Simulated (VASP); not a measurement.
# SiGe3 (P-4m2) in VASP: a series of runs, part 2 of 2

VASP 6.6.1.

**3. Single point, PBE**

INCAR

```
ALGO = Normal
EDIFF = 1E-7
ENCUT = 520
GGA = PE
ISIF = 2
ISMEAR = 0
LASPH = True
LCHARG = False
LREAL = False
LWAVE = False
NBANDS = 31
NELM = 60
PREC = Accurate
SIGMA = 0.01
```

KPOINTS

```
k-points
0
Gamma
  6 6 4
```

POSCAR

```
SiGe3
1.0
    3.9699077041      0.0000000000      0.0000000000
    0.0000000000      3.9699077041      0.0000000000
    0.0000000000      0.0000000000      5.5939547075
Si Ge
1 3
Direct
    0.0000000000      0.0000000000      0.0000000000
    0.0000000000      0.5000000000      0.2442925744
    0.5000000000      0.5000000000      0.5000000000
    0.5000000000      0.0000000000      0.7557074256
```

Potentials or basis: VASP PAW PBE potentials, release 64 (Si, Ge_d).

On the command line:

```console
> cat potpaw_PBE.64/Si/POTCAR potpaw_PBE.64/Ge_d/POTCAR > POTCAR
> mpirun -np 1 vasp_std > vasp.out
```

OUTCAR:

```text
EDIFF = 1E-7
   ENCUT = 520
   GGA = PE
   ISIF = 2
   ISMEAR = 0
   LASPH = True
   LREAL = False
   NELM = 60
   PREC = Accurate

 ion  position               nearest neighbor table
   1  0.000  0.000  0.000-   2 2.41   4 2.41   2 2.41   4 2.41
   2  0.000  0.500  0.244-   1 2.41   1 2.41   3 2.45   3 2.45
   3  0.500  0.500  0.500-   2 2.45   4 2.45   4 2.45   2 2.45
   4  0.500  0.000  0.756-   1 2.41   1 2.41   3 2.45   3 2.45

  LATTYP: Found a simple tetragonal cell.
 ALAT       =     3.9699077041
 C/A-ratio  =     1.4090893604

  Lattice vectors:

 A1 = (   3.9699077041,   0.0000000000,   0.0000000000)
 A2 = (   0.0000000000,   3.9699077041,   0.0000000000)
 A3 = (   0.0000000000,   0.0000000000,   5.5939547075)

Analysis of symmetry for initial positions (statically):
=====================================================================
 Subroutine PRICEL returns:
 Original cell was already a primitive cell.

 Routine SETGRP: Setting up the symmetry group for a
 simple tetragonal supercell.

 Subroutine GETGRP returns: Found  8 space group operations
 (whereof  8 operations were pure point group operations)
 out of a pool of 16 trial point group operations.

The static configuration has the point symmetry D_2d.

Analysis of symmetry for dynamics (positions and initial velocities):
=====================================================================
 Subroutine PRICEL returns:
 Original cell was already a primitive cell.

 Routine SETGRP: Setting up the symmetry group for a
 simple tetragonal supercell.

 Subroutine GETGRP returns: Found  8 space group operations
 (whereof  8 operations were pure point group operations)
 out of a pool of 16 trial point group operations.

The dynamic configuration has the point symmetry D_2d.

 Subroutine INISYM returns: Found  8 space group operations
[... 111 lines left out ...]
   PSTRESS=    0.0 pullay stress
   NELECT =      46.0000    total number of electrons
   NUPDOWN=      -1.0000    fix difference up-down
   EMIN   =  10.00;   EMAX   =-10.00  energy-range for DOS
   EFERMI =   0.00;   METHOD = LEGACY
   ISMEAR =     0;   SIGMA  =   0.01  broadening in eV -4-tet -1-fermi 0-gaus
   EFERMI_NEDOS =   21; number of points for ismear=-14 and -15
   IALGO  =     38    algorithm
   IMIX   =      4    mixing-type and parameters
     AMIX     =   0.40;   BMIX     =  1.00
     AMIX_MAG =   1.60;   BMIX_MAG =  1.00
  volume/ion in A,a.u.               =      22.04       148.74
  Fermi-wavevector in a.u.,A,eV,Ry     =   1.317956  2.490575 23.633422  1.737008
  Thomas-Fermi vector in A             =   2.447960
   LORBIT       =      0    0 simple, 1 ext, 2 COOP (PROOUT), +10 PAW based schemes
   GGA     = PE    functional components
   LHFCALC =     F    Hartree Fock is set to
   AEXX    =    0.0000 exact exchange contribution
   IVDW    =     0    specifies the selected vdW correction
   LEPSILON=     F    determine dielectric tensor
   LRPA    =     F    only Hartree local field effects (RPA)
 non-spin polarized calculation
 Gauss-broadening in eV      SIGMA  =   0.01
  energy-cutoff  :      520.00
  volume of cell :       88.16
 maximum number of plane-waves:      2405
 NGX is ok and might be reduce to    30
   NGX = 15   NGY = 15   NGZ = 21

 number of electron      46.0000007 magnetization

 Free energy of the ion-electron system (eV)
  ---------------------------------------------------
  ext. energy  EPLUGINS =         0.00000000
  ---------------------------------------------------
  free energy    TOTEN  =       -18.86337692 eV

  energy without entropy =      -18.86337692  energy(sigma->0) =      -18.86337692

 E-fermi :   5.2405     XC(G=0):  -9.7978

 val. band max:        5.1554586439   @ k =   0.0000   0.0000   0.0000
 cond. band min:       5.4455728577   @ k =   0.5000   0.0000   0.5000
 fundamental gap:      0.2901142138
 Fermi energy:         5.2404981517

 k-point     1 :       0.0000    0.0000    0.0000
  band No.  band energies     occupation
      1     -19.5339      2.00000
      2     -19.5339      2.00000
      3     -19.4858      2.00000
      4     -19.4706      2.00000
      5     -19.4381      2.00000
      6     -19.3562      2.00000
[... 805 lines left out ...]
     30      12.3133      0.00000
     31      12.5334      0.00000

 [... further k-points ...]
[... 5 lines left out ...]
  --------------------------------------------------------------------------------------
  -------------------------------------------------------------------------------------
  Total        1.4196230      1.4196230      1.3844872      0.0000000      0.0000000      0.0000000
  in kB       25.7990570     25.7990570     25.1605289      0.0000000      0.0000000      0.0000000
  external PRESSURE =      25.5862143 kB  Pullay stress =       0.0000000 kB

 VOLUME and BASIS-vectors are now :
 -----------------------------------------------------------------------------
  energy-cutoff  :      520.00
  volume of cell :       88.16
      direct lattice vectors                 reciprocal lattice vectors
     3.969907704  0.000000000  0.000000000     0.251895025  0.000000000  0.000000000
     0.000000000  3.969907704  0.000000000     0.000000000  0.251895025  0.000000000
     0.000000000  0.000000000  5.593954708     0.000000000  0.000000000  0.178764408

 POSITION                                       TOTAL-FORCE (eV/Angst)
 -----------------------------------------------------------------------------------
      0.00000      0.00000      0.00000        -0.000000      0.000000      0.000000
      0.00000      1.98495      1.36656        -0.000000      0.000000     -0.072109
      1.98495      1.98495      2.79698        -0.000000     -0.000000      0.000000
      1.98495      0.00000      4.22739         0.000000      0.000000      0.072109
 -----------------------------------------------------------------------------------
    total drift:                                0.000000      0.000000     -0.000000

  FREE ENERGIE OF THE ION-ELECTRON SYSTEM (eV)
  ---------------------------------------------------
  free  energy   TOTEN  =       -18.8633769190 eV

  energy  without entropy=      -18.8633769190  energy(sigma->0) =      -18.86337692
```

Wall time 1.7 min (1 thread of AMD EPYC 7R43 (Zen 3), shared host); peak memory 0.18 GiB.

What came out:

- Free energy: -18.8634 eV
- Pressure: 2.6 GPa
- Largest force: 0.072 eV/Å
- Band gap on the k mesh: 0.29 eV, indirect (least direct gap 0.67 eV)

Forces in eV/Å, atoms in the order of the input:
```
Si   0.000  0.000  0.000
Ge   0.000  0.000 -0.072
Ge   0.000  0.000  0.000
Ge   0.000  0.000  0.072
```

Levels at points of the mesh, in eV from the valence-band top:
| k point | band 19 | band 20 | band 21 | band 22 | band 23 | band 24 | band 25 | band 26 | band 27 | band 28 |
| --- | --- | --- | --- | --- | --- | --- | --- | --- | --- | --- |
| (0.00, 0.00, 0.00) | -3.04 | -3.04 | -0.04 | 0.00 | 0.00 | 0.67 | 0.69 | 0.96 | 2.55 | 2.55 |
| (0.50, 0.00, 0.00) | -6.00 | -3.86 | -3.76 | -1.63 | -1.33 | 1.94 | 2.26 | 4.64 | 4.84 | 5.06 |
| (0.50, 0.50, 0.00) | -8.07 | -3.08 | -3.00 | -3.00 | -2.93 | 0.52 | 0.70 | 0.70 | 1.18 | 9.19 |
| (0.00, 0.00, 0.50) | -4.09 | -2.15 | -2.15 | -1.87 | -1.87 | 0.82 | 1.22 | 2.86 | 3.00 | 5.62 |
| (0.50, 0.00, 0.50) | -7.21 | -1.55 | -1.36 | -1.31 | -1.20 | 0.29 | 0.74 | 3.43 | 3.57 | 3.66 |
| (0.50, 0.50, 0.50) | -7.94 | -3.93 | -3.87 | -3.86 | -3.86 | 4.31 | 4.31 | 4.52 | 4.56 | 4.70 |

A k mesh can miss the band edges.

**4. Single point, r2SCAN**

POSCAR is that of step 3.

INCAR.step1

```
  PREC = Accurate
  ENCUT = 520
  ISMEAR = 0
  SIGMA = 0.01
  LREAL = F
  LASPH = T
  NELM = 60
  NBANDS = 31
  GGA = PE
  ALGO = Normal
  EDIFF = 1E-4
  LWAVE = T
  LCHARG = F
```

INCAR.step2

```
  PREC = Accurate
  ENCUT = 520
  EDIFF = 1E-6
  ISMEAR = 0
  SIGMA = 0.01
  LREAL = F
  LASPH = T
  NELM = 60
  ALGO = Normal
  ISIF = 2
  LWAVE = F
  LCHARG = F
  METAGGA = R2SCAN
  LMIXTAU = T
  NBANDS = 31
  ISTART = 1
```

KPOINTS

```
regular mesh
0
Gamma
  6 6 4
```

On the command line:

```console
> cat potpaw_PBE.64/Si/POTCAR potpaw_PBE.64/Ge_d/POTCAR > POTCAR
> cp INCAR.step1 INCAR
> mpirun -np 1 vasp_std > vasp.out
> cp INCAR.step2 INCAR
> mpirun -np 1 vasp_std > vasp.out
```

It took 5.7 min on 1 thread of AMD EPYC 7R43 (Zen 3), shared host; peak memory 0.19 GiB.

The run converged. Its results:

* Free energy: -50.3287 eV
* Pressure: 0.0 GPa
* Largest force: 0.012 eV/Å
* Band gap on the k mesh: 0.55 eV, indirect (least direct gap 0.90 eV)

Forces on the atoms (eV/Å):
```
Si   0.000  0.000  0.000
Ge   0.000  0.000 -0.012
Ge   0.000  0.000  0.000
Ge   0.000  0.000  0.012
```

Levels at points of the mesh, in eV from the valence-band top:
```
           k point  band 19  band 20  band 21  band 22  band 23  band 24  band 25  band 26  band 27  band 28
(0.00, 0.00, 0.00)    -3.20    -3.20    -0.03     0.00     0.00     0.90     0.94     1.32     2.71     2.71
(0.50, 0.00, 0.00)    -6.21    -4.00    -3.91    -1.72    -1.41     2.21     2.53     4.96     5.12     5.45
(0.50, 0.50, 0.00)    -8.40    -3.24    -3.16    -3.16    -3.08     0.72     0.92     0.92     1.42     9.85
(0.00, 0.00, 0.50)    -4.17    -2.26    -2.26    -1.97    -1.97     1.02     1.42     3.17     3.32     5.97
(0.50, 0.00, 0.50)    -7.49    -1.63    -1.44    -1.39    -1.27     0.55     1.04     3.67     3.80     3.93
(0.50, 0.50, 0.50)    -8.26    -4.09    -4.03    -4.01    -4.01     4.67     4.67     4.84     4.92     5.05
```

Caveat: the PAW data sets were made with another functional, which shifts forces and pressure a little. r2SCAN opens gaps a little over a GGA but as a rule still falls short of measured ones.
